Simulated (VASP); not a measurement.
**C: single point with r2SCAN**

Crystal: C.

```
C
1.0
     0.00000    1.78344    1.78344
     1.78344    0.00000    1.78344
     1.78344    1.78344    0.00000
C
2
Direct
  0.50000 0.50000 0.50000
  0.75000 0.75000 0.75000
```

```json
{
 "Program": "VASP 6.6.1",
 "Task": "single point",
 "Functional": "r2SCAN",
 "Potentials or basis": "VASP PAW PBE potentials, release 64 (C)",
 "Cutoff": "660 eV",
 "k mesh": "12 × 12 × 12",
 "Occupations": "fermi-dirac, width 0.1 eV",
 "Spin": "no spin polarisation"
}
```

```yaml
Pressure: -2.4 GPa
Band_gap_on_the_k_mesh: 4.34 eV (least direct gap 5.84 eV)
```

Levels at points of the mesh, in eV from the valence-band top:
```tsv
k point	band 1	band 2	band 3	band 4	band 5	band 6	band 7	band 8	band 9
(0.00, 0.00, 0.00)	-22.69	0.00	0.00	0.00	5.84	5.84	5.84	13.81	20.40
(0.50, 0.00, 0.00)	-16.75	-14.04	-2.98	-2.98	8.88	8.88	9.13	16.70	23.20
(0.50, 0.50, 0.00)	-13.59	-13.59	-6.66	-6.66	5.00	5.00	17.87	17.87	24.61
```

Wall time 55 s on 1 thread of Intel Xeon 8481C, on a shared host, peak memory 0.14 GiB.

Caveat: the PAW data sets were made with another functional, which shifts forces and pressure a little. A k mesh can miss the band edges.
